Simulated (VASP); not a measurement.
# CsH (P6_3/mmc) in VASP: further runs

Aim: see how the results for CsH move with the level of theory and the settings. Levels: PBEsol, LDA. Tasks: single point.

Program: VASP 6.6.1. These are calculated values, not measurements. Logs are shortened: lines on timing, memory, paths and dates and some standing lists are left out, and cuts for length are marked.

## (1) The cell of the first run

The structure is hexagonal, space group P6_3/mmc (No. 194). Conventional cell: a = 5.339 Å, b = 5.339 Å, c = 6.352 Å, α = 90.00°, β = 90.00°, γ = 120.00°. Cs (site symmetry -6m2) has 5 H at 3.08 to 3.18 Å within 4.1 Å. Within 4.1 Å of H (site symmetry -6m2) lie 5 Cs at 3.08 to 3.18 Å.

## (2) Single point, PBEsol

Contents of INCAR:

```
SYSTEM = CsH
PREC = Accurate ; ENCUT = 500
EDIFF = 1E-6 ; ISMEAR = 0
SIGMA = 0.01 ; LREAL = .FALSE.
LASPH = .TRUE. ; NELM = 120
ALGO = Normal ; ISIF = 2
LWAVE = .FALSE. ; LCHARG = .FALSE.
GGA = PS ; NBANDS = 18
GGA_COMPAT = .FALSE.
```

Contents of KPOINTS:

```
Automatic mesh
0
G
  3 3 2
  0 0 0
```

Contents of POSCAR:

```
CsH
1.0
    5.3394202767     -0.0000000001      0.0000000000
   -2.6697101383      4.6240736011      0.0000000000
    0.0000000000      0.0000000000      6.3516047824
Cs H
2 2
Direct
    0.3333333333      0.6666666667     -0.0624994659
    0.6666666667      0.3333333333      0.4375005341
    0.3333333333      0.6666666667      0.4374994659
    0.6666666667      0.3333333333      0.9374994659
```

Potentials or basis: VASP PAW PBE potentials, release 64 (Cs_sv, H).

Run with:

```bash
> cat potpaw_PBE.64/Cs_sv/POTCAR potpaw_PBE.64/H/POTCAR > POTCAR
> mpirun -np 1 vasp_std > vasp.out
```

OUTCAR:

```text
SYSTEM = CsH
   PREC = Accurate
   ENCUT = 500
   EDIFF = 1E-6
   ISMEAR = 0
   LREAL = .FALSE.
   LASPH = .TRUE.
   NELM = 120
   ISIF = 2
   GGA = PS

 ion  position               nearest neighbor table
   1  0.333  0.667  0.938-
   2  0.667  0.333  0.438-
   3  0.333  0.667  0.437-
   4  0.667  0.333  0.937-

  LATTYP: Found a hexagonal cell.
 ALAT       =     5.3394202767
 C/A-ratio  =     1.1895682402

  Lattice vectors:

 A1 = (   5.3394202767,  -0.0000000001,   0.0000000000)
 A2 = (  -2.6697101383,   4.6240736011,   0.0000000000)
 A3 = (   0.0000000000,   0.0000000000,   6.3516047824)

Analysis of symmetry for initial positions (statically):
=====================================================================
 Subroutine PRICEL returns:
 Original cell was already a primitive cell.

 Routine SETGRP: Setting up the symmetry group for a
 hexagonal supercell.

 Subroutine GETGRP returns: Found 24 space group operations
 (whereof  6 operations were pure point group operations)
 out of a pool of 24 trial point group operations.

The static configuration has the point symmetry C_3v.
 The point group associated with its full space group is D_6h.

Analysis of symmetry for dynamics (positions and initial velocities):
=====================================================================
 Subroutine PRICEL returns:
 Original cell was already a primitive cell.

 Routine SETGRP: Setting up the symmetry group for a
 hexagonal supercell.

 Subroutine GETGRP returns: Found 24 space group operations
 (whereof  6 operations were pure point group operations)
 out of a pool of 24 trial point group operations.

The dynamic configuration has the point symmetry C_3v.
 The point group associated with its full space group is D_6h.

 Subroutine INISYM returns: Found 24 space group operations
 (whereof  6 operations are pure point group operations),
 and found     1 'primitive' translations

----------------------------------------------------------------------------------------

                                     Primitive cell

  volume of cell :     156.8203

  direct lattice vectors                    reciprocal lattice vectors
     5.339420277 -0.000000000  0.000000000     0.187286250  0.108129767  0.000000000
    -2.669710138  4.624073601  0.000000000     0.000000000  0.216259534  0.000000000
     0.000000000  0.000000000  6.351604782     0.000000000  0.000000000  0.157440526

  length of vectors
     5.339420277  5.339420277  6.351604782     0.216259534  0.216259534  0.157440526

  position of ions in fractional coordinates (direct lattice)
[... 67 lines left out ...]
   NSW    =      0    number of steps for IOM
   IBRION =     -1    ionic relax: 0-MD 1-quasi-New 2-CG
   NFREE  =      0    steps in history (QN), initial steepest desc. (CG)
   ISIF   =      2    stress and relaxation
   ISYM   =      2    0-nonsym 1-usesym 2-fastsym
   POTIM  = 0.5000    time-step for ionic-motion
   TEBEG  =    0.0;   TEEND  =   0.0 temperature during run
   PSTRESS=    0.0 pullay stress
   NELECT =      20.0000    total number of electrons
   NUPDOWN=      -1.0000    fix difference up-down
   EMIN   =  10.00;   EMAX   =-10.00  energy-range for DOS
   EFERMI =   0.00;   METHOD = LEGACY
   ISMEAR =     0;   SIGMA  =   0.01  broadening in eV -4-tet -1-fermi 0-gaus
   EFERMI_NEDOS =   21; number of points for ismear=-14 and -15
   IALGO  =     38    algorithm
   IMIX   =      4    mixing-type and parameters
     AMIX     =   0.40;   BMIX     =  1.00
     AMIX_MAG =   1.60;   BMIX_MAG =  1.00
  volume/ion in A,a.u.               =      39.21       264.57
  Fermi-wavevector in a.u.,A,eV,Ry     =   0.824045  1.557219  9.239030  0.679050
  Thomas-Fermi vector in A             =   1.935661
   LORBIT       =      0    0 simple, 1 ext, 2 COOP (PROOUT), +10 PAW based schemes
   GGA     = PS    functional components
   LHFCALC =     F    Hartree Fock is set to
   AEXX    =    0.0000 exact exchange contribution
   IVDW    =     0    specifies the selected vdW correction
   LEPSILON=     F    determine dielectric tensor
   LRPA    =     F    only Hartree local field effects (RPA)
 non-spin polarized calculation
 Gauss-broadening in eV      SIGMA  =   0.01
  energy-cutoff  :      500.00
  volume of cell :      156.82
 maximum number of plane-waves:      3996
 NGX is ok and might be reduce to    40
   NGX = 19   NGY = 19   NGZ = 23

 number of electron      19.9999997 magnetization

 Free energy of the ion-electron system (eV)
  ---------------------------------------------------
  ext. energy  EPLUGINS =         0.00000000
  ---------------------------------------------------
  free energy    TOTEN  =        -8.99899011 eV

  energy without entropy =       -8.99899011  energy(sigma->0) =       -8.99899011

 E-fermi :  -0.6188     XC(G=0):  -6.4631

 val. band max:       -0.6739802683   @ k =   0.3333   0.3333   0.5000
 cond. band min:       2.2334660042   @ k =   0.3333  -0.0000   0.5000
 fundamental gap:      2.9074462725
 Fermi energy:        -0.6187787044

 k-point     1 :       0.0000    0.0000    0.0000
  band No.  band energies     occupation
      1     -21.9548      2.00000
      2     -21.8599      2.00000
      3      -9.0561      2.00000
      4      -8.7888      2.00000
      5      -8.7888      2.00000
      6      -8.5726      2.00000
[... 103 lines left out ...]
      5      -8.7817      2.00000
      6      -8.7817      2.00000
[... 10 lines left out ...]
     17       5.2477      0.00000
     18       5.2477      0.00000

------------------------ aborting loop because EDIFF is reached ----------------------------------------

  FORCE on cell =-STRESS in cart. coord.  units (eV):
  Direction    XX          YY          ZZ          XY          YZ          ZX
  --------------------------------------------------------------------------------------
  -------------------------------------------------------------------------------------
  Total       -0.4307697     -0.4307697     -0.0994061      0.0000000      0.0000000     -0.0000000
  in kB       -4.4010213     -4.4010213     -1.0155963      0.0000000      0.0000000     -0.0000000
  external PRESSURE =      -3.2725463 kB  Pullay stress =       0.0000000 kB

 VOLUME and BASIS-vectors are now :
 -----------------------------------------------------------------------------
  energy-cutoff  :      500.00
  volume of cell :      156.82
      direct lattice vectors                 reciprocal lattice vectors
     5.339420277 -0.000000000  0.000000000     0.187286250  0.108129767  0.000000000
    -2.669710138  4.624073601  0.000000000     0.000000000  0.216259534  0.000000000
     0.000000000  0.000000000  6.351604782     0.000000000  0.000000000  0.157440526

 POSITION                                       TOTAL-FORCE (eV/Angst)
 -----------------------------------------------------------------------------------
     -0.00000      3.08272      5.95463        -0.000000     -0.000000     -0.000000
      2.66971      1.54136      2.77883         0.000000      0.000000     -0.000000
     -0.00000      3.08272      2.77882        -0.000000     -0.000000      0.000000
      2.66971      1.54136      5.95463        -0.000000     -0.000000      0.000000
 -----------------------------------------------------------------------------------
    total drift:                               -0.000000      0.000000      0.000563

  FREE ENERGIE OF THE ION-ELECTRON SYSTEM (eV)
  ---------------------------------------------------
  free  energy   TOTEN  =        -8.9989901120 eV

  energy  without entropy=       -8.9989901120  energy(sigma->0) =       -8.99899011
```

OSZICAR:

```text
N       E                     dE             d eps       ncg     rms          rms(c)
DAV:   1     0.128999702367E+03    0.12900E+03   -0.73373E+03   216   0.838E+02
DAV:   2     0.380461079273E+01   -0.12520E+03   -0.11749E+03   284   0.158E+02
DAV:   3    -0.105294733568E+02   -0.14334E+02   -0.14301E+02   266   0.595E+01
DAV:   4    -0.107142746141E+02   -0.18480E+00   -0.18477E+00   250   0.788E+00
DAV:   5    -0.107155289057E+02   -0.12543E-02   -0.12542E-02   280   0.647E-01    0.511E+00
DAV:   6    -0.926544323179E+01    0.14501E+01   -0.15961E+00   224   0.357E+00    0.219E+00
DAV:   7    -0.894111788709E+01    0.32433E+00   -0.19444E+00   226   0.339E+00    0.104E+00
DAV:   8    -0.901386598401E+01   -0.72748E-01   -0.23889E-01   224   0.159E+00    0.699E-01
DAV:   9    -0.899491794194E+01    0.18948E-01   -0.10031E-01   226   0.886E-01    0.120E-01
DAV:  10    -0.900129915347E+01   -0.63812E-02   -0.23939E-02   226   0.451E-01    0.305E-01
DAV:  11    -0.899926339504E+01    0.20358E-02   -0.61972E-03   220   0.215E-01    0.101E-01
DAV:  12    -0.899898075053E+01    0.28264E-03   -0.20108E-03   230   0.127E-01    0.101E-02
DAV:  13    -0.899898738423E+01   -0.66337E-05   -0.41343E-05   256   0.212E-02    0.386E-03
DAV:  14    -0.899899102779E+01   -0.36436E-05   -0.45974E-06   198   0.805E-03    0.518E-03
DAV:  15    -0.899899011200E+01    0.91579E-06   -0.39411E-06   190   0.471E-03
   1 F= -.89989901E+01 E0= -.89989901E+01  d E =-.731703E-16
```

Wall time 30 s (1 thread of Intel Xeon 8259CL, shared host); peak memory 0.25 GiB.

What came out:

```
Free energy            : -8.9990 eV
Pressure               : -0.3 GPa
Band gap on the k mesh : 2.91 eV (least direct gap 3.11 eV)
```

Stress tensor (GPa, compression positive):
```
-0.44  0.00  0.00
 0.00 -0.44  0.00
 0.00  0.00 -0.10
```

Caveat: the k points lie up to 0.49 Å⁻¹ apart; the structure was generated, so it needn't be the stable form of CsH; the PAW data sets were made with another functional, which shifts forces and pressure a little; spin-orbit coupling is left out, which moves the levels of the heavy elements. A k mesh can miss the band edges.

## (3) Single point, LDA

Contents of INCAR:

```
PREC = Accurate
ENCUT = 500
EDIFF = 1E-6
ISMEAR = 0
SIGMA = 0.01
LREAL = False
LASPH = True
NELM = 120
ALGO = Normal
ISIF = 2
LWAVE = False
LCHARG = False
GGA = CA
NBANDS = 18
GGA_COMPAT = False
```

Contents of KPOINTS:

```
regular mesh
0
Gamma
  3 3 2
```

POSCAR is that of step 2.

Potentials or basis: VASP PAW LDA potentials, release 64 (Cs_sv, H).

Run with:

```bash
> cat potpaw_LDA.64/Cs_sv/POTCAR potpaw_LDA.64/H/POTCAR > POTCAR
> mpirun -np 1 vasp_std > vasp.out
```

It took 22 s on 1 thread of Intel Xeon 8259CL, shared host; peak memory 0.21 GiB.

It converged, with:

```yaml
Free_energy: -9.5444 eV
Pressure: -0.9 GPa
Band_gap_on_the_k_mesh: 2.66 eV (least direct gap 2.89 eV)
```

Stress tensor (GPa, compression positive):
```
-0.95  0.00  0.00
 0.00 -0.95  0.00
 0.00  0.00 -0.70
```

Levels at points of the mesh, in eV from the valence-band top:
| k point | band 6 | band 7 | band 8 | band 9 | band 10 | band 11 | band 12 | band 13 | band 14 | band 15 |
| --- | --- | --- | --- | --- | --- | --- | --- | --- | --- | --- |
| (0.00, 0.00, 0.00) | -7.89 | -7.89 | -7.72 | -1.44 | -0.82 | 3.94 | 4.24 | 4.24 | 5.06 | 5.06 |
| (0.00, 0.00, 0.50) | -8.00 | -8.00 | -8.00 | -0.66 | -0.66 | 3.92 | 3.92 | 4.02 | 4.02 | 4.02 |

Caveat: the k points lie up to 0.49 Å⁻¹ apart; the structure was generated, so it needn't be the stable form of CsH; spin-orbit coupling is left out, which moves the levels of the heavy elements.
